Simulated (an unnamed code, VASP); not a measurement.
Two plane-wave programs on Ir

```
CELL_PARAMETERS angstrom
-1.53130 1.53130 1.53130
1.53130 -1.53130 1.53130
1.53130 1.53130 -1.53130
ATOMIC_POSITIONS crystal
Ir 0.00000 0.00000 0.00000
```

Alike in both runs: functional LDA; k mesh 16 × 16 × 16; occupations fermi-dirac, width 0.15 eV; no spin polarisation.

The unnamed code relaxed the structure, and its values are those at the end. VASP's run is a single point on that final structure, the one shown.

|  | VASP | unnamed code |
| --- | --- | --- |
| version | VASP 6.6.1 | unnamed code |
| potentials or method | VASP PAW LDA potentials, release 64 (Ir), cutoff 500 eV | scalar-relativistic, plane waves, PAW |
| valence electrons in the cell | 9 | 17 |

```tsv
	VASP	unnamed code	unnamed code less VASP
gap on the k mesh at the Fermi level (eV)	none	none	-
pressure (GPa)	2.2	0.0	-2.23
```

LDA's correlation is that of Perdew and Zunger in VASP and of Perdew and Wang (1992) in the unnamed code. A gap of «none» marks a metal or a gap that the smearing closes. VASP's potentials hold 9 valence electrons a cell and the unnamed code's 17, so a difference there can come from the potentials and not from the codes.

Neither program's run includes spin-orbit coupling.

Run times:

- unnamed code: 19 s of wall time on 2 threads of an Intel Xeon at 2.6 GHz (Ice Lake), started by `dft run input.yaml --threads 2 --pin off --max-ram 6144MiB --backend cpu --events-out ev --progress --plain --runs-dir out`.

Each time is that of a single run on a shared host, so it is rough. The unnamed code's time covers its whole relaxation, of 5 steps. The unnamed code was a development build.
